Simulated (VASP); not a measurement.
Wanted: the native input for a VASP 6.6.1 run.

| Item | Value |
| --- | --- |
| Task | relaxation of cell and atoms |
| Functional | PBE |
| Potentials or basis | VASP PAW PBE potentials, release 64 (Cd, Pt, C, N) |
| Cutoff | 600 eV |
| k mesh | 4 × 4 × 2 |
| Occupations | gaussian, width 0.1 eV |
| Spin | no spin polarisation |
| Dipole correction | no |
| Further INCAR settings | ALGO = Normal; EDIFF = 1e-06; IBRION = 2; EDIFFG = -0.04; NSW = 90; ISIF = 3 |

The structure of CdPtC2N2 lies in POSCAR:

```
CdPtC2N2
1.0
    4.0679659400      0.0000000000      0.0000000000
    1.5708469600      4.3371149700      0.0000000000
    0.6830473000      1.7845939000      8.1548312900
Cd Pt C N
1 1 2 2
Direct
    0.0000000000      0.0000000000      0.0000000000
    0.5000000000      0.5000000000      0.5000000000
    0.8067973400      0.1932026600      0.1932026600
    0.1932026600      0.8067973400      0.8067973400
    0.6938302600      0.3061697400      0.3061697400
    0.3061697400      0.6938302600      0.6938302600
```

These files were run (other wordings do the same):

INCAR

```
ALGO = Normal ; EDIFF = 1E-6
EDIFFG = -0.04 ; ENCUT = 600
GGA = PE ; IBRION = 2
ISIF = 3 ; ISMEAR = 0
LASPH = True ; LCHARG = False
LREAL = False ; LWAVE = False
NELM = 60 ; NSW = 90
PREC = Accurate ; SIGMA = 0.1
```

KPOINTS

```
k-points
0
Gamma
  4 4 2
```

Potentials or basis: VASP PAW PBE potentials, release 64 (Cd, Pt, C, N).

Launch:

```sh
$ cat potpaw_PBE.64/Cd/POTCAR potpaw_PBE.64/Pt/POTCAR potpaw_PBE.64/C/POTCAR potpaw_PBE.64/N/POTCAR > POTCAR
$ mpirun -np 1 vasp_std > vasp.out
```

It gave:

* Relaxed volume: 17.74 Å³/atom
* Relaxed cell: a = 4.215 Å, b = 5.838 Å, c = 6.224 Å, α = 47.58°, β = 72.50°, γ = 71.59°
* Space group after relaxing (to 0.1 Å): P-1 (No. 2)
* Energy gained by relaxing: 283.6 meV/atom
* Ionic steps: 85
* Pressure after relaxing: -0.1 GPa
* Largest force after relaxing: 0.028 eV/Å
* Band gap on the k mesh: 0.63 eV

Caveat: the volume moved by over 15 % at a fixed basis, so the end points are rough; spin-orbit coupling is left out, which moves the levels of the heavy elements.

It took 64 min on 1 thread of AMD EPYC 7R13 Processor (Zen 3), with other jobs on the host, peak memory 0.35 GiB.
